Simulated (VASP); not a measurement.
SnBW3, 5 atoms in the cell. The structure is cubic, space group Pm-3m (No. 221). The conventional cell has a = 4.347 Å, b = 4.347 Å, c = 4.347 Å, α = 90.00°, β = 90.00°, γ = 90.00°. W (site symmetry 4/mmm) has 2 B at 2.17 Å within 2.9 Å. Within 4.0 Å of Sn (site symmetry m-3m) lie 12 W at 3.07 Å and 8 B at 3.76 Å. Within 2.9 Å of B (site symmetry m-3m) lie 6 W at 2.17 Å. 

* Program: VASP 6.6.1
* Task: single point
* Functional: r2SCAN
* Potentials or basis: VASP PAW PBE potentials, release 64 (W_sv, Sn_d, B)
* Cutoff: 550 eV
* k mesh: 8 × 8 × 8
* Occupations: fermi-dirac, width 0.063 eV
* Spin: no spin polarisation
* Dipole correction: no
* Further INCAR settings: ALGO = Normal; EDIFF = 1e-06; NBANDS = 38

Potentials or basis: VASP PAW PBE potentials, release 64 (W_sv, Sn_d, B).

Run with:

```bash
$ cat potpaw_PBE.64/W_sv/POTCAR potpaw_PBE.64/Sn_d/POTCAR potpaw_PBE.64/B/POTCAR > POTCAR
$ cp INCAR.step1 INCAR
$ mpirun -np 1 vasp_std > vasp.out
$ cp INCAR.step2 INCAR
$ mpirun -np 1 vasp_std > vasp.out
```

Hardware: 1 thread of Intel Xeon 8481C, on a shared host.

**Question.** How long does it take, and how much memory?

**Answer.** Wall time 6.3 min on 1 thread of Intel Xeon 8481C, with other jobs on the host, peak memory 0.29 GiB. Counts: k points 35.
